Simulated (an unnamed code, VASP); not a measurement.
**One calculation of Na, two programs**

Contents of INCAR:

```
PREC = Accurate
ENCUT = 520
EDIFF = 1E-6
ISMEAR = 0
SIGMA = 0.15
LREAL = F
LASPH = T
NELM = 100
ALGO = Normal
ISIF = 2
LWAVE = F
LCHARG = T
GGA = PS
LELF = T
LVHAR = T
NBANDS = 10
```

The input KPOINTS:

```
Automatic mesh
0
Gamma
  16 16 16
```

POSCAR

```
Na
1.0
   -1.8325000000      1.8325000000      2.5685500000
    1.8325000000     -1.8325000000      2.5685500000
    1.8325000000      1.8325000000     -2.5685500000
Na
1
Direct
    0.0000000000      0.0000000000      0.0000000000
```

Input for the unnamed code:

```yaml
crystal:
  lattice:
    - [-1.8325, 1.8325, 2.56855]
    - [1.8325, -1.8325, 2.56855]
    - [1.8325, 1.8325, -2.56855]
  atoms:
    - { symbol: Na, position: [0.0, 0.0, 0.0] }
basis:
  ecutwfc: 520.0
kpoints:
  mp_grid: { grid: [16, 16, 16] }
hamiltonian:
  xc: pbesol
scf:
  occupations: { method: gaussian, width: 0.15 }
output:
  forces: true
  stress: true
  eigenvalues: true
```

Alike in both runs: task single point; functional PBEsol; k mesh 16 × 16 × 16; occupations gaussian, width 0.15 eV; no spin polarisation.

|  | VASP | unnamed code |
| --- | --- | --- |
| version | VASP 6.6.1 | unnamed code |
| potentials or method | VASP PAW PBE potentials, release 64 (Na_pv) | scalar-relativistic, plane waves, PAW |
| plane-wave cutoff (eV) | 520 | 520 |
| valence electrons in the cell | 7 | 9 |

The unnamed code gave:

```
gap on the k mesh at the Fermi level (eV) : none
pressure (GPa)                            : 0.5
```

Problem. Which values does VASP return?

Solution. gap on the k mesh at the Fermi level (eV): none; pressure (GPa): 0.4.

VASP's potentials were made for PBE, not for PBEsol. A gap of «none» marks a metal or a gap that the smearing closes. VASP's potentials hold 7 valence electrons a cell and the unnamed code's 9, so a difference there can come from the potentials and not from the codes.

Time and hardware:

|  | unnamed code | VASP |
| --- | --- | --- |
| wall time | 7.2 s | not given |
| run on | 1 thread | 1 core |
| processor | Arm Neoverse V1 | AMD EPYC 7R43 (Zen 3) |
| launch command | `dft run input.yaml --threads 1 --pin off --max-ram 2048MiB --backend cpu --events-out ev --progress --plain --runs-dir out` | `mpirun -np 1 vasp_std > vasp.out` |

Each time is that of a single run on a host shared with other jobs, which can slow it. A run may also have computed things that aren't shown. The unnamed code was a development build. These times show the scale of the cost.
